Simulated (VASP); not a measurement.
Here is a VASP 6.6.1 calculation.

The input INCAR:

```
PREC = Accurate ; ENCUT = 400
EDIFF = 1E-6 ; ISMEAR = 0
SIGMA = 0.05 ; LREAL = F
LASPH = T ; NELM = 120
ALGO = Normal ; ISIF = 2
LWAVE = F ; LCHARG = T
LDIPOL = T ; IDIPOL = 3
DIPOL = 0.5 0.5 0.360 ; GGA = PE
IVDW = 12 ; LELF = T
LVHAR = T ; LVACPOTAV = T
NBANDS = 26 ; GGA_COMPAT = F
NELMDL = -8
```

KPOINTS

```
regular mesh
0
Gamma
  9 9 1
```

Contents of POSCAR:

```
GaP
1.0
    3.8812079030      0.0000000000      0.0000000000
   -1.9406039515      3.3612246414      0.0000000000
    0.0000000000      0.0000000000     18.2936108563
Ga P
2 2
Direct
    0.3333333333      0.6666666667      0.2676784516
    0.4444444444      0.5555555556      0.4730400643
    0.6666666667      0.3333333333      0.2459875218
    0.7777777778      0.2222222222      0.4513491346
```

Potentials or basis: VASP PAW PBE potentials, release 64 (Ga_d, P).

Command:

```sh
$ cat potpaw_PBE.64/Ga_d/POTCAR potpaw_PBE.64/P/POTCAR > POTCAR
$ mpirun -np 1 vasp_std > vasp.out
```

(1) Predict the largest force.

(2) Estimate the dispersion energy per atom.

(3) Estimate the band gap on the k mesh.

Results:

(1) 0.266 eV/Å.

(2) -0.187 eV.

(3) 0.83 eV (least direct gap 0.89 eV).

Caveat: the cell differs from its parent crystal (layers slid over each other).

The PBE+D3(BJ) single point behind this (4 atoms in its input) took 3.1 min on one MPI rank of AMD EPYC 7R43 (Zen 3). The host was shared, so the time is rough.
